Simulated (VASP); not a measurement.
# WS2 in VASP: further runs

The runs below take WS2 through single point, with PBEsol.

Program: VASP 6.6.1. These are calculated values, not measurements. Logs are shortened: lines on timing, memory, paths and dates and some standing lists are left out, and cuts for length are marked.

## 1. The cell of the first run

The cell holds a wire or tube with vacuum around it, 21 atoms: a = 18.400 Å, b = 12.400 Å, c = 5.388 Å, α = 90.00°, β = 90.00°, γ = 90.00°.

## 2. Single point, PBEsol

INCAR

```
PREC     = Accurate       # precision mode
ENCUT    = 400            # plane-wave cutoff, eV
EDIFF    = 1E-6           # SCF threshold, eV
ISMEAR   = 0              # smearing method
SIGMA    = 0.05           # smearing width, eV
LREAL    = F              # projectors in reciprocal space
LASPH    = T              # aspherical terms in the spheres
NELM     = 120            # most SCF steps
ALGO     = Normal         # electronic algorithm
ISIF     = 2              # what is computed and relaxed
LWAVE    = F              # write WAVECAR
LCHARG   = F              # write CHGCAR
GGA      = PS             # functional
NBANDS   = 107            # bands
GGA_COMPAT= F
```

KPOINTS

```
Automatic mesh
0
Gamma
  1 1 6
```

POSCAR

```
WS2
1.0
   18.4000000000      0.0000000000      0.0000000000
    0.0000000000     12.4000000000      0.0000000000
    0.0000000000      0.0000000000      5.3879688349
W S
7 14
Direct
    0.7432425140      0.5000000000      0.3592102688
    0.5861791288      0.5000000000      0.3267759692
    0.6759203804      0.5000000000      0.8436816693
    0.4138208712      0.5000000000      0.3267759692
    0.5000000000      0.5000000000      0.8351261676
    0.2567574860      0.5000000000      0.3592102688
    0.3240796196      0.5000000000      0.8436816693
    0.6697128898      0.6319065711      0.1584614304
    0.7617510042      0.6267289910      0.6576273087
    0.5000000000      0.6271480687      0.1679795079
    0.5873403656      0.6240531963      0.6679726781
    0.3302871102      0.6319065711      0.1584614304
    0.4126596344      0.6240531963      0.6679726781
    0.2382489958      0.6267289910      0.6576273087
    0.6697128898      0.3680934289      0.1584614304
    0.7617510042      0.3732710090      0.6576273087
    0.5000000000      0.3728519313      0.1679795079
    0.5873403656      0.3759468037      0.6679726781
    0.3302871102      0.3680934289      0.1584614304
    0.4126596344      0.3759468037      0.6679726781
    0.2382489958      0.3732710090      0.6576273087
```

Potentials or basis: VASP PAW PBE potentials, release 64 (W_sv, S).

Run with:

```console
> cat potpaw_PBE.64/W_sv/POTCAR potpaw_PBE.64/S/POTCAR > POTCAR
> mpirun -np 1 vasp_std > vasp.out
```

OUTCAR:

```text
PREC = Accurate
   ENCUT = 400
   EDIFF = 1E-6
   ISMEAR = 0
   LREAL = F
   LASPH = T
   NELM = 120
   ISIF = 2
   GGA = PS

 ion  position               nearest neighbor table
   1  0.743  0.500  0.359-   9 2.27  16 2.27  15 2.38   8 2.38   3 2.89   2 2.90   3 3.04
   2  0.586  0.500  0.327-  10 2.39  17 2.39  11 2.40  18 2.40  15 2.42   8 2.42   1 2.90   3 3.08
                             5 3.09   5 3.16   4 3.17   3 3.24
   3  0.676  0.500  0.844-  15 2.36   8 2.36  11 2.43  18 2.43  16 2.44   9 2.44   1 2.89   1 3.04
                             2 3.08   5 3.24   2 3.24
   4  0.414  0.500  0.327-  10 2.39  17 2.39  13 2.40  20 2.40  19 2.42  12 2.42   6 2.90   7 3.08
                             5 3.09   5 3.16   2 3.17   7 3.24
   5  0.500  0.500  0.835-  10 2.39  17 2.39  13 2.40  11 2.40  18 2.40  20 2.40   2 3.09   4 3.09
                             2 3.16   4 3.16   3 3.24   7 3.24
   6  0.257  0.500  0.359-  14 2.27  21 2.27  19 2.38  12 2.38   7 2.89   4 2.90   7 3.04
   7  0.324  0.500  0.844-  19 2.36  12 2.36  13 2.43  20 2.43  14 2.44  21 2.44   6 2.89   6 3.04
                             4 3.08   5 3.24   4 3.24
   8  0.670  0.632  0.158-   3 2.36   1 2.38   2 2.42
   9  0.762  0.627  0.658-   1 2.27   3 2.44
  10  0.500  0.627  0.168-   5 2.39   4 2.39   2 2.39
  11  0.587  0.624  0.668-   2 2.40   5 2.40   3 2.43
  12  0.330  0.632  0.158-   7 2.36   6 2.38   4 2.42
  13  0.413  0.624  0.668-   4 2.40   5 2.40   7 2.43
  14  0.238  0.627  0.658-   6 2.27   7 2.44
  15  0.670  0.368  0.158-   3 2.36   1 2.38   2 2.42
  16  0.762  0.373  0.658-   1 2.27   3 2.44
  17  0.500  0.373  0.168-   5 2.39   4 2.39   2 2.39
  18  0.587  0.376  0.668-   2 2.40   5 2.40   3 2.43
  19  0.330  0.368  0.158-   7 2.36   6 2.38   4 2.42
  20  0.413  0.376  0.668-   4 2.40   5 2.40   7 2.43
  21  0.238  0.373  0.658-   6 2.27   7 2.44

  LATTYP: Found a simple orthorhombic cell.
 ALAT       =     5.3879688349
 B/A-ratio  =     2.3014238538
 C/A-ratio  =     3.4150160411

  Lattice vectors:

 A1 = (   0.0000000000,   0.0000000000,  -5.3879688349)
 A2 = (   0.0000000000,  12.4000000000,   0.0000000000)
 A3 = (  18.4000000000,   0.0000000000,   0.0000000000)

Analysis of symmetry for initial positions (statically):
=====================================================================
 Subroutine PRICEL returns:
 Original cell was already a primitive cell.

 Routine SETGRP: Setting up the symmetry group for a
 simple orthorhombic supercell.

 Subroutine GETGRP returns: Found  4 space group operations
 (whereof  4 operations were pure point group operations)
 out of a pool of  8 trial point group operations.

The static configuration has the point symmetry C_2v.

Analysis of symmetry for dynamics (positions and initial velocities):
=====================================================================
 Subroutine PRICEL returns:
 Original cell was already a primitive cell.

 Routine SETGRP: Setting up the symmetry group for a
 simple orthorhombic supercell.

 Subroutine GETGRP returns: Found  4 space group operations
 (whereof  4 operations were pure point group operations)
 out of a pool of  8 trial point group operations.

The dynamic configuration has the point symmetry C_2v.

 Subroutine INISYM returns: Found  4 space group operations
 (whereof  4 operations are pure point group operations),
 and found     1 'primitive' translations

----------------------------------------------------------------------------------------

                                     Primitive cell

  volume of cell :    1229.3190

  direct lattice vectors                    reciprocal lattice vectors
    18.400000000  0.000000000  0.000000000     0.054347826  0.000000000  0.000000000
     0.000000000 12.400000000  0.000000000     0.000000000  0.080645161  0.000000000
     0.000000000  0.000000000  5.387968835     0.000000000  0.000000000  0.185598698

  length of vectors
    18.400000000 12.400000000  5.387968835     0.054347826  0.080645161  0.185598698

  position of ions in fractional coordinates (direct lattice)
     0.743242514  0.500000000  0.359210269
     0.586179129  0.500000000  0.326775969
     0.675920380  0.500000000  0.843681669
     0.413820871  0.500000000  0.326775969
     0.500000000  0.500000000  0.835126168
     0.256757486  0.500000000  0.359210269
[... 13 lines left out ...]
     0.412659634  0.375946804  0.667972678
     0.238248996  0.373271009  0.657627309

  ion indices of the primitive-cell ions
   primitive index   ion index
                 1           1
                 2           2
                 3           3
                 4           4
                 5           5
                 6           6
[... 13 lines left out ...]
                20          20
                21          21

----------------------------------------------------------------------------------------

 KPOINTS: Automatic mesh

Automatic generation of k-mesh.
 Grid dimensions read from file:
 generate k-points for:    1    1    6

 Generating k-lattice:

  Cartesian coordinates                     Fractional coordinates (reciprocal lattice)
     0.054347826  0.000000000  0.000000000     1.000000000  0.000000000  0.000000000
     0.000000000  0.080645161  0.000000000     0.000000000  1.000000000  0.000000000
     0.000000000  0.000000000  0.030933116     0.000000000  0.000000000  0.166666667

  Length of vectors
     0.054347826  0.080645161  0.030933116

  Shift w.r.t. Gamma in fractional coordinates (k-lattice)
     0.000000000  0.000000000  0.000000000

 Subroutine IBZKPT returns following result:
 ===========================================

 Found      4 irreducible k-points:

 Following reciprocal coordinates:
            Coordinates               Weight
  0.000000  0.000000  0.000000      1.000000
  0.000000  0.000000  0.166667      2.000000
  0.000000  0.000000  0.333333      2.000000
  0.000000  0.000000  0.500000      1.000000
   k-points           NKPTS =      4   k-points in BZ     NKDIM =      4   number of bands    NBANDS=    107
   number of dos      NEDOS =    301   number of ions     NIONS =     21
   total plane-waves  NPLWV = 362880
   dimension x,y,z NGX =   120 NGY =   84 NGZ =   36
   dimension x,y,z NGXF=   240 NGYF=  168 NGZF=   72
   ions per type =               7  14
   NGX,Y,Z   is equivalent  to a cutoff of  10.84, 11.26, 11.11 a.u.
   NGXF,Y,Z  is equivalent  to a cutoff of  21.68, 22.52, 22.22 a.u.
 SYSTEM =  unknown system
   PREC   = accura    normal or accurate (medium, high low for compatibility)
   ISTART =      0    job   : 0-new  1-cont  2-samecut
   ICHARG =      2    charge: 1-file 2-atom 10-const
   ISPIN  =      1    spin polarized calculation?
   LNONCOLLINEAR =      F non collinear calculations
   LSORBIT =      F    spin-orbit coupling
   LASPH  =      T    aspherical Exc in radial PAW
   ENCUT  =  400.0 eV  29.40 Ry    5.42 a.u.  30.01 20.22  8.79*2*pi/ulx,y,z
   NELM   =    120;   NELMIN=  2; NELMDL= -5     # of ELM steps
   EDIFF  = 0.1E-05   stopping-criterion for ELM
   LREAL  =      F    real-space projection
   EDIFFG = 0.1E-04   stopping-criterion for IOM
   NSW    =      0    number of steps for IOM
   IBRION =     -1    ionic relax: 0-MD 1-quasi-New 2-CG
   NFREE  =      0    steps in history (QN), initial steepest desc. (CG)
   ISIF   =      2    stress and relaxation
   ISYM   =      2    0-nonsym 1-usesym 2-fastsym
   POTIM  = 0.5000    time-step for ionic-motion
   TEBEG  =    0.0;   TEEND  =   0.0 temperature during run
   PSTRESS=    0.0 pullay stress
   NELECT =     182.0000    total number of electrons
   NUPDOWN=      -1.0000    fix difference up-down
   EMIN   =  10.00;   EMAX   =-10.00  energy-range for DOS
   EFERMI =   0.00;   METHOD = LEGACY
   ISMEAR =     0;   SIGMA  =   0.05  broadening in eV -4-tet -1-fermi 0-gaus
   EFERMI_NEDOS =   21; number of points for ismear=-14 and -15
   IALGO  =     38    algorithm
   IMIX   =      4    mixing-type and parameters
     AMIX     =   0.40;   BMIX     =  1.00
     AMIX_MAG =   1.60;   BMIX_MAG =  1.00
  volume/ion in A,a.u.               =      58.54       395.04
  Fermi-wavevector in a.u.,A,eV,Ry     =   0.866052  1.636600 10.204987  0.750045
  Thomas-Fermi vector in A             =   1.984384
   LORBIT       =      0    0 simple, 1 ext, 2 COOP (PROOUT), +10 PAW based schemes
   GGA     = PS    functional components
   LHFCALC =     F    Hartree Fock is set to
   AEXX    =    0.0000 exact exchange contribution
   IVDW    =     0    specifies the selected vdW correction
   LEPSILON=     F    determine dielectric tensor
   LRPA    =     F    only Hartree local field effects (RPA)
 non-spin polarized calculation
 Gauss-broadening in eV      SIGMA  =   0.05
  energy-cutoff  :      400.00
  volume of cell :     1229.32
 maximum number of plane-waves:     22382
   NGX = 61   NGY = 41   NGZ = 17

 number of electron     182.0000006 magnetization

 Free energy of the ion-electron system (eV)
  ---------------------------------------------------
  ext. energy  EPLUGINS =         0.00000000
  ---------------------------------------------------
  free energy    TOTEN  =      -167.43068704 eV

  energy without entropy =     -167.43068703  energy(sigma->0) =     -167.43068704

 E-fermi :  -1.3325     XC(G=0):  -4.2761

 val. band max:       -1.5173597142   @ k =   0.0000   0.0000   0.0000
 cond. band min:      -1.1476507547   @ k =   0.0000   0.0000   0.0000
 fundamental gap:      0.3697089595
 Fermi energy:        -1.3324958837

 k-point     1 :       0.0000    0.0000    0.0000
  band No.  band energies     occupation
      1     -76.0100      2.00000
      2     -76.0099      2.00000
      3     -75.8393      2.00000
      4     -75.8336      2.00000
      5     -75.7880      2.00000
      6     -75.7040      2.00000
[... 95 lines left out ...]
    102       0.9884      0.00000
    103       1.0978      0.00000

 k-point     2 :       0.0000    0.0000    0.1667
  band No.  band energies     occupation
      1     -76.0099      2.00000
      2     -76.0098      2.00000
      3     -75.8390      2.00000
      4     -75.8335      2.00000
      5     -75.7883      2.00000
      6     -75.7042      2.00000
[... 95 lines left out ...]
    102       1.0347      0.00000
    103       1.0714      0.00000

 k-point     3 :       0.0000    0.0000    0.3333
  band No.  band energies     occupation
      1     -76.0096      2.00000
      2     -76.0096      2.00000
      3     -75.8383      2.00000
      4     -75.8335      2.00000
      5     -75.7889      2.00000
      6     -75.7045      2.00000
[... 95 lines left out ...]
    102       0.9508      0.00000
    103       1.0919      0.00000

 k-point     4 :       0.0000    0.0000    0.5000
  band No.  band energies     occupation
      1     -76.0095      2.00000
      2     -76.0095      2.00000
      3     -75.8380      2.00000
      4     -75.8335      2.00000
      5     -75.7892      2.00000
      6     -75.7046      2.00000
[... 95 lines left out ...]
    102       0.8494      0.00000
    103       1.1325      0.00000
 [bands above 103 left out]

------------------------ aborting loop because EDIFF is reached ----------------------------------------

  FORCE on cell =-STRESS in cart. coord.  units (eV):
  Direction    XX          YY          ZZ          XY          YZ          ZX
  --------------------------------------------------------------------------------------
  -------------------------------------------------------------------------------------
  Total        0.2100147      0.2179667      0.4004074      0.0000000      0.0000000      0.0000000
  in kB        0.2737131      0.2840771      0.5218529      0.0000000      0.0000000      0.0000000
  external PRESSURE =       0.3598810 kB  Pullay stress =       0.0000000 kB

 VOLUME and BASIS-vectors are now :
 -----------------------------------------------------------------------------
  energy-cutoff  :      400.00
  volume of cell :     1229.32
      direct lattice vectors                 reciprocal lattice vectors
    18.400000000  0.000000000  0.000000000     0.054347826  0.000000000  0.000000000
     0.000000000 12.400000000  0.000000000     0.000000000  0.080645161  0.000000000
     0.000000000  0.000000000  5.387968835     0.000000000  0.000000000  0.185598698

 POSITION                                       TOTAL-FORCE (eV/Angst)
 -----------------------------------------------------------------------------------
     13.67566      6.20000      1.93541         0.000203     -0.000000     -0.017950
     10.78570      6.20000      1.76066         0.004945     -0.000000     -0.004926
     12.43693      6.20000      4.54573        -0.005513     -0.000000      0.007115
      7.61430      6.20000      1.76066        -0.004945     -0.000000     -0.004926
      9.20000      6.20000      4.49963         0.000000     -0.000000      0.001158
      4.72434      6.20000      1.93541        -0.000203     -0.000000     -0.017950
[... 13 lines left out ...]
      7.59294      4.66174      3.59902         0.000205     -0.012050     -0.007202
      4.38378      4.62856      3.54328        -0.020246     -0.031338      0.004095
 -----------------------------------------------------------------------------------
    total drift:                               -0.000000     -0.000000     -0.002471

  FREE ENERGIE OF THE ION-ELECTRON SYSTEM (eV)
  ---------------------------------------------------
  free  energy   TOTEN  =      -167.4306870413 eV

  energy  without entropy=     -167.4306870304  energy(sigma->0) =     -167.43068704
```

Wall time 19 min (1 thread of Intel Xeon Platinum 8124M at 3.00GHz (Skylake/Cascade Lake), shared host); peak memory 0.85 GiB.

What came out:

```
Free energy            : -167.4307 eV
Largest force          : 0.038 eV/Å
Band gap on the k mesh : 0.37 eV
```

Forces on the atoms (eV/Å):
```
W    0.000  0.000 -0.018
W    0.005  0.000 -0.005
W   -0.006  0.000  0.007
W   -0.005  0.000 -0.005
W    0.000  0.000  0.001
W    0.000  0.000 -0.018
W    0.006  0.000  0.007
S    0.002  0.017  0.009
S    0.020  0.031  0.004
S    0.000  0.005  0.004
S    0.000  0.012 -0.007
S   -0.002  0.017  0.009
S    0.000  0.012 -0.007
S   -0.020  0.031  0.004
S    0.002 -0.017  0.009
S    0.020 -0.031  0.004
S    0.000 -0.005  0.004
S    0.000 -0.012 -0.007
S   -0.002 -0.017  0.009
S    0.000 -0.012 -0.007
S   -0.020 -0.031  0.004
```

Levels at points of the mesh, in eV from the valence-band top:
```tsv
k point	band 87	band 88	band 89	band 90	band 91	band 92	band 93	band 94	band 95	band 96
(0.00, 0.00, 0.00)	-0.64	-0.64	-0.59	-0.32	0.00	0.37	0.42	0.59	0.62	1.46
(0.00, 0.00, 0.50)	-1.03	-0.61	-0.51	-0.36	-0.30	0.55	0.59	0.98	0.98	1.15
```

Caveat: the PAW data sets were made with another functional, which shifts forces and pressure a little; spin-orbit coupling is left out, which moves the levels of the heavy elements.

## 3. Single point, PBEsol

This run uses another cell than the first one.

INCAR

```
SYSTEM = WS2
PREC = Accurate
ENCUT = 400
EDIFF = 1E-6
ISMEAR = 0
SIGMA = 0.05
LREAL = .FALSE.
LASPH = .TRUE.
NELM = 120
ALGO = Normal
ISIF = 2
LWAVE = .FALSE.
LCHARG = .FALSE.
GGA = PS
NBANDS = 107
GGA_COMPAT = .FALSE.
```

KPOINTS

```
regular mesh
0
G
  1 1 6
  0 0 0
```

POSCAR

```
WS2
1.0
   18.4000000000      0.0000000000      0.0000000000
    0.0000000000     12.4000000000      0.0000000000
    0.0000000000      0.0000000000      5.4481957144
W S
7 14
Direct
    0.7564280377      0.5000000000      0.3333333333
    0.5854760126      0.5000000000      0.3333333333
    0.6709520251      0.5000000000      0.8333333333
    0.4145239874      0.5000000000      0.3333333333
    0.5000000000      0.5000000000      0.8333333333
    0.2435719623      0.5000000000      0.3333333333
    0.3290479749      0.5000000000      0.8333333333
    0.6709520251      0.6263695166      0.1666666667
    0.7564280377      0.6263695166      0.6666666667
    0.5000000000      0.6263695166      0.1666666667
    0.5854760126      0.6263695166      0.6666666667
    0.3290479749      0.6263695166      0.1666666667
    0.4145239874      0.6263695166      0.6666666667
    0.2435719623      0.6263695166      0.6666666667
    0.6709520251      0.3736304834      0.1666666667
    0.7564280377      0.3736304834      0.6666666667
    0.5000000000      0.3736304834      0.1666666667
    0.5854760126      0.3736304834      0.6666666667
    0.3290479749      0.3736304834      0.1666666667
    0.4145239874      0.3736304834      0.6666666667
    0.2435719623      0.3736304834      0.6666666667
```

Potentials or basis: VASP PAW PBE potentials, release 64 (W_sv, S).

Run with:

```console
> cat potpaw_PBE.64/W_sv/POTCAR potpaw_PBE.64/S/POTCAR > POTCAR
> mpirun -np 1 vasp_std > vasp.out
```

It took 14 min on 1 thread of Intel Xeon Platinum 8124M at 3.00GHz (Skylake/Cascade Lake), shared host; peak memory 0.86 GiB.

It converged, with:

- Free energy: -166.2418 eV
- Largest force: 3.129 eV/Å
- Band gap on the k mesh: 0.31 eV (least direct gap 0.31 eV)

Forces in eV/Å, atoms in the order of the input:
```
W   -2.459  0.000  1.934
W   -0.153  0.000 -0.127
W    0.418  0.000  0.679
W    0.153  0.000 -0.127
W    0.000  0.000 -0.224
W    2.459  0.000  1.934
W   -0.418  0.000  0.679
S    0.540 -0.202 -0.164
S    0.560 -0.750 -1.067
S    0.000  0.037  0.087
S   -0.042  0.022  0.000
S   -0.540 -0.202 -0.164
S    0.042  0.022  0.000
S   -0.560 -0.750 -1.067
S    0.540  0.202 -0.164
S    0.560  0.750 -1.067
S    0.000 -0.037  0.087
S   -0.042 -0.022  0.000
S   -0.540  0.202 -0.164
S    0.042 -0.022  0.000
S   -0.560  0.750 -1.067
```

Levels at points of the mesh, in eV from the valence-band top:
```csv
k point,band 88,band 89,band 90,band 91,band 92,band 93,band 94,band 95
"(0.00, 0.00, 0.00)",-0.54,-0.47,0.00,0.00,0.31,0.33,0.62,0.64
"(0.00, 0.00, 0.50)",-0.57,-0.45,-0.35,-0.33,0.55,0.57,0.70,0.71
```

Caveat: the PAW data sets were made with another functional, which shifts forces and pressure a little; spin-orbit coupling is left out, which moves the levels of the heavy elements.
